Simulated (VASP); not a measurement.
A run of VASP 6.6.1:

The input INCAR:

```
ALGO     = Normal         # electronic algorithm
EDIFF    = 1E-6           # SCF threshold, eV
ENCUT    = 520            # plane-wave cutoff, eV
GGA      = CA             # functional
ISIF     = 2              # what is computed and relaxed
ISMEAR   = -1             # smearing method
LASPH    = True           # aspherical terms in the spheres
LCHARG   = False          # write CHGCAR
LREAL    = Auto         
LWAVE    = False          # write WAVECAR
NBANDS   = 118            # bands
NELM     = 60             # most SCF steps
PREC     = Accurate       # precision mode
SIGMA    = 0.1            # smearing width, eV
```

The input KPOINTS:

```
k-points
0
Gamma
  2 2 2
```

POSCAR

```
Nb16H
1.0
    6.6000000000      0.0000000000      0.0000000000
    0.0000000000      6.6000000000      0.0000000000
    0.0000000000      0.0000000000      6.6000000000
Nb H
16 1
Direct
    0.0166060606      0.0089393939     -0.0069848485
    0.5226212121     -0.0051060606     -0.0018333333
    0.0199393939      0.5077575758     -0.0078939394
    0.0018484848      0.0008939394      0.4947575758
    0.2582575758      0.2441666667      0.2369696970
    0.5168939394      0.5004545455     -0.0034393939
    0.5105454545     -0.0163484848      0.4968181818
    0.7619393939      0.2591515152      0.2324090909
   -0.0024696970      0.4756666667      0.4963030303
    0.2691363636      0.7477575758      0.2526515152
    0.2646818182      0.2320303030      0.7442878788
    0.5014090909      0.4822727273      0.4984090909
    0.7567575758      0.7538939394      0.2511818182
    0.7556060606      0.2422878788      0.7413939394
    0.2669393939      0.7336363636      0.7511969697
    0.7601666667      0.7397575758      0.7501666667
    0.1244393939      0.7343484848      0.4984393939
```

Potentials or basis: VASP PAW LDA potentials, release 64 (Nb_sv, H).

Command:

```console
$ cat potpaw_LDA.64/Nb_sv/POTCAR potpaw_LDA.64/H/POTCAR > POTCAR
$ mpirun -np 1 vasp_std > vasp.out
```

Hardware: 1 thread of Oxide Virtual Turin-like Processor, on a shared host.

Problem. Estimate the wall time of this run.

Solution. Run time: 12 min on 1 thread of Oxide Virtual Turin-like Processor (shared host), peak memory 0.35 GiB. Counts: scf iterations 16, k points 8.
